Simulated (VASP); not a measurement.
# AlRu in VASP: single point with PBE+D3(BJ)

Aim: the single point of AlRu with PBE+D3(BJ).

Program: VASP 6.6.1. These are calculated values, not measurements. Logs are shortened: lines on timing, memory, paths and dates and some standing lists are left out, and cuts for length are marked.

## 1. The cell of the first run

The cell holds a slab with vacuum, 8 atoms: a = 3.004 Å, b = 4.248 Å, c = 28.462 Å, α = 90.00°, β = 90.00°, γ = 90.00°.

## 2. Single point, PBE+D3(BJ)

Input file INCAR:

```
SYSTEM = AlRu
ALGO     = Normal         ! electronic algorithm
DIPOL    = 0.5 0.5 0.323
EDIFF    = 1E-6           ! SCF threshold, eV
ENCUT    = 400            ! plane-wave cutoff, eV
GGA      = PE             ! functional
GGA_COMPAT= .FALSE.      
IDIPOL   = 3            
ISIF     = 2              ! what is computed and relaxed
ISMEAR   = 1              ! smearing method
IVDW     = 12             ! dispersion correction
LASPH    = .TRUE.         ! aspherical terms in the spheres
LCHARG   = .FALSE.        ! write CHGCAR
LDIPOL   = .TRUE.       
LREAL    = .FALSE.        ! projectors in reciprocal space
LWAVE    = .FALSE.        ! write WAVECAR
NBANDS   = 44             ! bands
NELM     = 120            ! most SCF steps
NELMDL   = -8           
PREC     = Accurate       ! precision mode
SIGMA    = 0.1            ! smearing width, eV
```

Input file KPOINTS:

```
k-points
0
G
  12 8 1
  0 0 0
```

Input file POSCAR:

```
AlRu
1.0
    3.0039950781      0.0000000000      0.0000000000
    0.0000000000      4.2482906008      0.0000000000
    0.0000000000      0.0000000000     28.4624323354
Ru Al
4 4
Direct
    0.0000000000      0.0000000000      0.2108041902
    0.0000000000      0.5000000000      0.2862889290
    0.0000000000      0.0000000000      0.3581092939
    0.0000000000      0.5000000000      0.4433240496
    0.5000000000      0.5000000000      0.2108041902
    0.5000000000      0.0000000000      0.2837955938
    0.5000000000      0.5000000000      0.3612650272
    0.5000000000      0.0000000000      0.4272549125
```

Potentials or basis: VASP PAW PBE potentials, release 64 (Ru_pv, Al).

On the command line:

```bash
$ cat potpaw_PBE.64/Ru_pv/POTCAR potpaw_PBE.64/Al/POTCAR > POTCAR
$ mpirun -np 1 vasp_std > vasp.out
```

OUTCAR:

```text
SYSTEM = AlRu
   EDIFF = 1E-6
   ENCUT = 400
   GGA = PE
   ISIF = 2
   ISMEAR = 1
   IVDW = 12
   LASPH = .TRUE.
   LREAL = .FALSE.
   NELM = 120
   NELMDL = -8
   PREC = Accurate
 IVDW          = 12

 ion  position               nearest neighbor table
   1  0.000  0.000  0.211-   6 2.56   6 2.56   5 2.60   5 2.60   5 2.60   5 2.60   2 3.02   2 3.02

   2  0.000  0.500  0.286-   6 2.60   6 2.60   6 2.60   6 2.60   7 2.61   7 2.61   5 2.62   5 2.62
                             3 2.95   3 2.95   1 3.02   1 3.02
   3  0.000  0.000  0.358-   8 2.48   8 2.48   6 2.59   6 2.59   7 2.60   7 2.60   7 2.60   7 2.60
                             2 2.95   2 2.95   4 3.22   4 3.22
   4  0.000  0.500  0.443-   8 2.64   8 2.64   8 2.64   8 2.64   7 2.78   7 2.78   3 3.22   3 3.22

   5  0.500  0.500  0.211-   1 2.60   1 2.60   1 2.60   1 2.60   2 2.62   2 2.62   6 2.97   6 2.97

   6  0.500  0.000  0.284-   1 2.56   1 2.56   3 2.59   3 2.59   2 2.60   2 2.60   2 2.60   2 2.60
                             5 2.97   5 2.97   7 3.06   7 3.06
   7  0.500  0.500  0.361-   3 2.60   3 2.60   3 2.60   3 2.60   2 2.61   2 2.61   4 2.78   4 2.78
                             8 2.84   8 2.84   6 3.06   6 3.06
   8  0.500  0.000  0.427-   3 2.48   3 2.48   4 2.64   4 2.64   4 2.64   4 2.64   7 2.84   7 2.84

  LATTYP: Found a simple orthorhombic cell.
 ALAT       =     3.0039950781
 B/A-ratio  =     1.4142135690
 C/A-ratio  =     9.4748598434

  Lattice vectors:

 A1 = (   3.0039950781,   0.0000000000,   0.0000000000)
 A2 = (   0.0000000000,   4.2482906008,   0.0000000000)
 A3 = (   0.0000000000,   0.0000000000,  28.4624323354)

Analysis of symmetry for initial positions (statically):
=====================================================================
 Subroutine PRICEL returns:
 Original cell was already a primitive cell.

 Routine SETGRP: Setting up the symmetry group for a
 simple orthorhombic supercell.

 Subroutine GETGRP returns: Found  4 space group operations
 (whereof  4 operations were pure point group operations)
 out of a pool of  8 trial point group operations.

The static configuration has the point symmetry C_2v.

Analysis of symmetry for dynamics (positions and initial velocities):
=====================================================================
 Subroutine PRICEL returns:
 Original cell was already a primitive cell.

 Routine SETGRP: Setting up the symmetry group for a
 simple orthorhombic supercell.

 Subroutine GETGRP returns: Found  4 space group operations
 (whereof  4 operations were pure point group operations)
 out of a pool of  8 trial point group operations.

The dynamic configuration has the point symmetry C_2v.

 Subroutine INISYM returns: Found  4 space group operations
 (whereof  4 operations are pure point group operations),
 and found     1 'primitive' translations

----------------------------------------------------------------------------------------

                                     Primitive cell

  volume of cell :     363.2331

  direct lattice vectors                    reciprocal lattice vectors
     3.003995078  0.000000000  0.000000000     0.332890026  0.000000000  0.000000000
     0.000000000  4.248290601  0.000000000     0.000000000  0.235388794  0.000000000
     0.000000000  0.000000000 28.462432335     0.000000000  0.000000000  0.035134032

  length of vectors
     3.003995078  4.248290601 28.462432335     0.332890026  0.235388794  0.035134032

  position of ions in fractional coordinates (direct lattice)
     0.000000000  0.000000000  0.210804190
     0.000000000  0.500000000  0.286288929
     0.000000000  0.000000000  0.358109294
     0.000000000  0.500000000  0.443324050
     0.500000000  0.500000000  0.210804190
     0.500000000  0.000000000  0.283795594
     0.500000000  0.500000000  0.361265027
     0.500000000  0.000000000  0.427254912

  ion indices of the primitive-cell ions
   primitive index   ion index
                 1           1
                 2           2
                 3           3
                 4           4
                 5           5
                 6           6
                 7           7
                 8           8

----------------------------------------------------------------------------------------

 KPOINTS: k-points

Automatic generation of k-mesh.
 Grid dimensions read from file:
 generate k-points for:   12    8    1

 Generating k-lattice:

  Cartesian coordinates                     Fractional coordinates (reciprocal lattice)
     0.027740836  0.000000000  0.000000000     0.083333333  0.000000000  0.000000000
     0.000000000  0.029423599  0.000000000     0.000000000  0.125000000  0.000000000
     0.000000000  0.000000000  0.035134032     0.000000000  0.000000000  1.000000000

  Length of vectors
     0.027740836  0.029423599  0.035134032

  Shift w.r.t. Gamma in fractional coordinates (k-lattice)
     0.000000000  0.000000000  0.000000000

 Subroutine IBZKPT returns following result:
 ===========================================

 Found     35 irreducible k-points:

 Following reciprocal coordinates:
            Coordinates               Weight
  0.000000  0.000000  0.000000      1.000000
  0.083333  0.000000  0.000000      2.000000
  0.166667  0.000000  0.000000      2.000000
  0.250000  0.000000  0.000000      2.000000
  0.333333  0.000000  0.000000      2.000000
  0.416667  0.000000  0.000000      2.000000
[... 16 lines left out ...]
  0.083333  0.375000  0.000000      4.000000
  0.166667  0.375000  0.000000      4.000000
 [... further k-points ...]
   k-points           NKPTS =     35   k-points in BZ     NKDIM =     35   number of bands    NBANDS=     44
   number of dos      NEDOS =    301   number of ions     NIONS =      8
   total plane-waves  NPLWV = 107520
   dimension x,y,z NGX =    20 NGY =   28 NGZ =  192
   dimension x,y,z NGXF=    40 NGYF=   56 NGZF=  384
   ions per type =               4   4
   NGX,Y,Z   is equivalent  to a cutoff of  11.07, 10.96, 11.21 a.u.
   NGXF,Y,Z  is equivalent  to a cutoff of  22.14, 21.91, 22.43 a.u.
 SYSTEM =  AlRu
   PREC   = accura    normal or accurate (medium, high low for compatibility)
   ISTART =      0    job   : 0-new  1-cont  2-samecut
   ICHARG =      2    charge: 1-file 2-atom 10-const
   ISPIN  =      1    spin polarized calculation?
   LNONCOLLINEAR =      F non collinear calculations
   LSORBIT =      F    spin-orbit coupling
   LASPH  =      T    aspherical Exc in radial PAW
   ENCUT  =  400.0 eV  29.40 Ry    5.42 a.u.   4.90  6.93 46.42*2*pi/ulx,y,z
   NELM   =    120;   NELMIN=  2; NELMDL= -8     # of ELM steps
   EDIFF  = 0.1E-05   stopping-criterion for ELM
   LREAL  =      F    real-space projection
   EDIFFG = 0.1E-04   stopping-criterion for IOM
   NSW    =      0    number of steps for IOM
   IBRION =     -1    ionic relax: 0-MD 1-quasi-New 2-CG
   NFREE  =      0    steps in history (QN), initial steepest desc. (CG)
   ISIF   =      2    stress and relaxation
   ISYM   =      2    0-nonsym 1-usesym 2-fastsym
   POTIM  = 0.5000    time-step for ionic-motion
   TEBEG  =    0.0;   TEEND  =   0.0 temperature during run
   PSTRESS=    0.0 pullay stress
   NELECT =      68.0000    total number of electrons
   NUPDOWN=      -1.0000    fix difference up-down
   EMIN   =  10.00;   EMAX   =-10.00  energy-range for DOS
   EFERMI =   0.00;   METHOD = LEGACY
   ISMEAR =     1;   SIGMA  =   0.10  broadening in eV -4-tet -1-fermi 0-gaus
   EFERMI_NEDOS =   21; number of points for ismear=-14 and -15
   IALGO  =     38    algorithm
   IMIX   =      4    mixing-type and parameters
     AMIX     =   0.40;   BMIX     =  1.00
     AMIX_MAG =   1.60;   BMIX_MAG =  1.00
  volume/ion in A,a.u.               =      45.40       306.40
  Fermi-wavevector in a.u.,A,eV,Ry     =   0.936518  1.769762 11.933199  0.877065
  Thomas-Fermi vector in A             =   2.063535
   LORBIT       =      0    0 simple, 1 ext, 2 COOP (PROOUT), +10 PAW based schemes
   GGA     = PE    functional components
   LHFCALC =     F    Hartree Fock is set to
   AEXX    =    0.0000 exact exchange contribution
   IVDW    =    12    specifies the selected vdW correction
   LEPSILON=     F    determine dielectric tensor
   LRPA    =     F    only Hartree local field effects (RPA)
 non-spin polarized calculation
 Methfessel and Paxton  Order N= 1 SIGMA  =   0.10
  energy-cutoff  :      400.00
  volume of cell :      363.23
 maximum number of plane-waves:      6712
 NGX is ok and might be reduce to    20
   NGX =  9   NGY = 13   NGZ = 93

 dipolmoment           0.000000      0.000000     -0.000455 electrons x Angstroem

 number of electron      67.9999969 magnetization

 dipolmoment           0.000000      0.000000      0.001448 electrons x Angstroem

 Free energy of the ion-electron system (eV)
  ---------------------------------------------------
  ext. energy  EPLUGINS =         0.00000000
  ---------------------------------------------------
  free energy    TOTEN  =       -53.14010374 eV

  energy without entropy =      -53.13897373  energy(sigma->0) =      -53.13972707

 E-fermi :  -0.0604     XC(G=0):  -4.4871

 val. band max:       -0.0765006680   @ k =   0.0000   0.5000   0.0000
 cond. band min:      -0.0603163660   @ k =   0.0000   0.2500   0.0000
 fundamental gap:      0.0161843020
 Fermi energy:        -0.0604488577

 k-point     1 :       0.0000    0.0000    0.0000
  band No.  band energies     occupation
      1     -42.0647      2.00000
      2     -42.0628      2.00000
      3     -41.9467      2.00000
      4     -41.9400      2.00000
      5     -41.9363      2.00000
      6     -41.8935      2.00000
[... 36 lines left out ...]
     43       4.6824      0.00000
     44       4.8813      0.00000
[... 1040 lines left out ...]
      4     -41.9480      2.00000
      5     -41.9222      2.00000
      6     -41.8988      2.00000
[... 36 lines left out ...]
     43       5.4463      0.00000
     44       5.8790      0.00000

 [... further k-points ...]

------------------------ aborting loop because EDIFF is reached ----------------------------------------

 vacuum level on the upper side and lower side of the slab       (xc-potential included)        -0.135        -0.153

 Edisp (eV)   -2.95005

 E8    (eV) :    -1.3860

  FORCE on cell =-STRESS in cart. coord.  units (eV):
  Direction    XX          YY          ZZ          XY          YZ          ZX
  --------------------------------------------------------------------------------------
  -------------------------------------------------------------------------------------
  Total      -7.97108   -10.07972    -4.21887     0.00000     0.00000     0.00000
  in kB     -35.15945   -44.46042   -18.60894     0.00000     0.00000     0.00000
  external pressure =      -32.74 kB  Pullay stress =        0.00 kB

 VOLUME and BASIS-vectors are now :
 -----------------------------------------------------------------------------
  energy-cutoff  :      400.00
  volume of cell :      363.23
      direct lattice vectors                 reciprocal lattice vectors
     3.003995078  0.000000000  0.000000000     0.332890026  0.000000000  0.000000000
     0.000000000  4.248290601  0.000000000     0.000000000  0.235388794  0.000000000
     0.000000000  0.000000000 28.462432335     0.000000000  0.000000000  0.035134032

 POSITION                                       TOTAL-FORCE (eV/Angst)
 -----------------------------------------------------------------------------------
      0.00000      0.00000      6.00000         0.000000      0.000000     -0.038102
      0.00000      2.12415      8.14848         0.000000      0.000000      0.118252
      0.00000      0.00000     10.19266         0.000000      0.000000     -0.050821
      0.00000      2.12415     12.61808         0.000000      0.000000     -1.872340
      1.50200      2.12415      6.00000         0.000000      0.000000      0.312372
      1.50200      0.00000      8.07751         0.000000      0.000000      0.103006
      1.50200      2.12415     10.28248         0.000000      0.000000      0.258198
      1.50200      0.00000     12.16071         0.000000      0.000000      1.169435
 -----------------------------------------------------------------------------------
    total drift:                               -0.000000      0.000000      0.000269

  FREE ENERGIE OF THE ION-ELECTRON SYSTEM (eV)
  ---------------------------------------------------
  free  energy   TOTEN  =       -56.0901494321 eV

  energy  without entropy=      -56.0890194310  energy(sigma->0) =      -56.08977277

 vacuum level on the upper side and lower side of the slab         4.498         4.478
```

It took 20 min on 1 thread of Oxide Virtual Turin-like, shared host; peak memory 0.47 GiB.

What came out:

* Free energy: -56.0901 eV
* Largest force: 1.872 eV/Å
* Band gap on the k mesh: zero (bands 34 and 35 overlap by 1.43 eV)
* Dispersion energy per atom: -0.369 eV

Forces in eV/Å, atoms in the order of the input:
```
Ru   0.000  0.000 -0.038
Ru   0.000  0.000  0.118
Ru   0.000  0.000 -0.051
Ru   0.000  0.000 -1.872
Al   0.000  0.000  0.312
Al   0.000  0.000  0.103
Al   0.000  0.000  0.258
Al   0.000  0.000  1.169
```

Levels at points of the mesh, in eV from the Fermi level:
```
           k point  band 31  band 32  band 33  band 34  band 35  band 36  band 37  band 38
(0.00, 0.00, 0.00)    -0.41    -0.16    -0.07     0.03     0.03     0.10     0.16     0.39
(0.50, 0.00, 0.00)    -0.31     0.01     0.33     0.81     1.05     2.11     2.24     2.31
(0.00, 0.50, 0.00)    -0.78    -0.72    -0.16    -0.02     0.25     0.27     0.56     0.64
(0.50, 0.50, 0.00)    -0.57    -0.43    -0.20     0.05     0.54     0.81     1.05     1.21
```
